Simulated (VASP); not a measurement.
A run of VASP 6.6.1 is set up as follows.

File INCAR:

```
PREC = Accurate ; ENCUT = 600
EDIFF = 1E-7 ; ISMEAR = 0
SIGMA = 0.1 ; LREAL = False
LASPH = True ; NELM = 120
ALGO = Normal ; ISIF = 3
LWAVE = False ; LCHARG = False
GGA = PE ; IBRION = 2
NSW = 100 ; EDIFFG = -0.05
GGA_COMPAT = False ; NELMIN = 4
```

The input KPOINTS:

```
regular mesh
0
Gamma
  9 9 4
```

Contents of POSCAR:

```
PtSO
1.0
    3.2418094861      0.0000000000      0.0000000000
   -1.6209047430      2.8074893691      0.0000000000
    0.0000000000      0.0000000000      4.7770181828
Pt S O
1 1 1
Direct
    0.3333333333      0.6666666667      0.0080690000
    0.6666666667      0.3333333333      0.2302610000
    0.0000000000      0.0000000000      0.7616700000
```

Potentials or basis: VASP PAW PBE potentials, release 64 (Pt, S, O).

The run is started by

```sh
$ cat potpaw_PBE.64/Pt/POTCAR potpaw_PBE.64/S/POTCAR potpaw_PBE.64/O/POTCAR > POTCAR
$ mpirun -np 1 vasp_std > vasp.out
```

**Question.** What does it give for the space group after relaxing (to 0.1 Å)?

**Answer.** P3m1 (No. 156).

**Question.** What does it give for the relaxed volume?

**Answer.** 15.58 Å³/atom.

**Question.** Predict the band gap on the k mesh.

**Answer.** 0.86 eV (least direct gap 1.49 eV).

Final structure:
```
Pt S O
1.0
     3.37707    0.00000    0.00000
    -1.68854    2.92463    0.00000
     0.00000    0.00000    4.73373
Pt S O
1 1 1
Cartesian
  0.0000 1.9498 4.6665
  1.6885 0.9749 1.1301
  0.0000 0.0000 3.6708
```

Caveat: spin-orbit coupling is left out, which moves the levels of the heavy elements. A k mesh can miss the band edges.

The PBE cell relaxation behind this (3 atoms in its input) took 6.7 min (wall time) on one MPI rank of Intel Xeon 8481C. The host was shared with other jobs, which can slow a run.
